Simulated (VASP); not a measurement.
Wanted: the native input for a VASP 6.6.1 run.

| Property | Result |
| --- | --- |
| Task | single point |
| Functional | PBE |
| Potentials or basis | VASP PAW PBE potentials, release 64 (Si) |
| Cutoff | 500 eV |
| k mesh | 12 × 12 × 12 |
| Occupations | gaussian, width 0.01 eV |
| Spin | no spin polarisation |
| Dipole correction | no |
| Further INCAR settings | ALGO = Normal; EDIFF = 1e-06; NBANDS = 11 |

The structure of Si lies in POSCAR:

```
Si
1.0
    0.0000000000      2.7350148138      2.7350148138
    2.7350148138      0.0000000000      2.7350148138
    2.7350148138      2.7350148138      0.0000000000
Si
2
Direct
    0.0000000000      0.0000000000      0.0000000000
    0.2500000000      0.2500000000      0.2500000000
```

One way to write it, as run:

INCAR

```
ALGO = Normal ; EDIFF = 1E-6
ENCUT = 500 ; GGA = PE
GGA_COMPAT = False ; ISIF = 2
ISMEAR = 0 ; LASPH = True
LCHARG = False ; LREAL = False
LWAVE = False ; NBANDS = 11
NELM = 120 ; PREC = Accurate
SIGMA = 0.01
```

KPOINTS

```
k-points
0
Gamma
  12 12 12
```

Potentials or basis: VASP PAW PBE potentials, release 64 (Si).

Launch:

```console
$ cat potpaw_PBE.64/Si/POTCAR > POTCAR
$ mpirun -np 1 vasp_std > vasp.out
```

It gave:

| Quantity | Value |
| --- | --- |
| Pressure | -0.1 GPa |
| Band gap on the k mesh | 0.61 eV (least direct gap 2.56 eV) |

It took 17 s on 1 thread of Intel(R) Xeon(R) Processor (Emerald Rapids), with other jobs on the host, peak memory 0.16 GiB.
